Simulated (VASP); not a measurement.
**HfSnO4: single point with r2SCAN**

HfSnO4:

```
Sn O Hf
1.0
     4.79905    0.00000    0.00000
     0.00000    4.79905    0.00000
     0.00000    0.00000    6.43743
Sn O Hf
2 8 2
Cartesian
  0.0000 2.3995 0.7922
  2.3995 0.0000 5.6452
  3.3431 3.8555 0.8018
  1.4560 0.9436 0.8018
  3.8555 1.4560 5.6356
  0.9436 3.3431 5.6356
  3.3295 3.8691 4.0389
  1.4695 0.9300 4.0389
  3.8691 1.4695 2.3986
  0.9300 3.3295 2.3986
  0.0000 2.3995 4.0220
  2.3995 0.0000 2.4154
```

```json
{"Program": "VASP 6.6.1", "Task": "single point", "Functional": "r2SCAN", "Potentials or basis": "VASP PAW PBE potentials, release 64 (Sn_d, O, Hf_pv)", "Cutoff": "520 eV", "k mesh": "6 × 6 × 4", "Occupations": "fermi-dirac, width 0.02 eV", "Spin": "no spin polarisation"}
```

```yaml
Pressure: -1.1 GPa
Largest_force: 0.209 eV/Å
Band_gap_on_the_k_mesh: 3.36 eV
```

Forces on the atoms (eV/Å):
```
Sn   0.000  0.000  0.009
Sn   0.000  0.000 -0.009
O   -0.091  0.091  0.164
O    0.091 -0.091  0.164
O    0.091  0.091 -0.164
O   -0.091 -0.091 -0.164
O    0.074 -0.074 -0.174
O   -0.074  0.074 -0.174
O   -0.074 -0.074  0.174
O    0.074  0.074  0.174
Hf   0.000  0.000 -0.008
Hf   0.000  0.000  0.008
```

Stress tensor (GPa, compression positive):
```
-1.01  0.00  0.00
 0.00 -1.01  0.00
 0.00  0.00 -1.34
```

Levels at points of the mesh, in eV from the valence-band top:
| k point | band 45 | band 46 | band 47 | band 48 | band 49 | band 50 | band 51 | band 52 |
| --- | --- | --- | --- | --- | --- | --- | --- | --- |
| (0.00, 0.00, 0.00) | -1.18 | -0.62 | -0.62 | 0.00 | 3.36 | 3.97 | 5.91 | 6.22 |
| (0.50, 0.00, 0.00) | -1.05 | -1.05 | -0.64 | -0.64 | 4.43 | 4.43 | 5.76 | 5.76 |
| (0.50, 0.50, 0.00) | -0.86 | -0.86 | -0.73 | -0.73 | 4.18 | 4.18 | 6.17 | 6.17 |
| (0.00, 0.00, 0.50) | -0.71 | -0.71 | -0.53 | -0.47 | 4.45 | 5.51 | 5.56 | 5.78 |
| (0.50, 0.00, 0.50) | -0.87 | -0.87 | -0.65 | -0.65 | 5.34 | 5.34 | 5.95 | 5.95 |
| (0.50, 0.50, 0.50) | -0.88 | -0.88 | -0.74 | -0.74 | 5.27 | 5.27 | 6.08 | 6.08 |

Run time: 17 min on 1 thread of Intel Xeon 8481C, on a shared host, peak memory 0.39 GiB.

Caveat: the PAW data sets were made with another functional, which shifts forces and pressure a little; spin-orbit coupling is left out, which moves the levels of the heavy elements. A k mesh can miss the band edges.
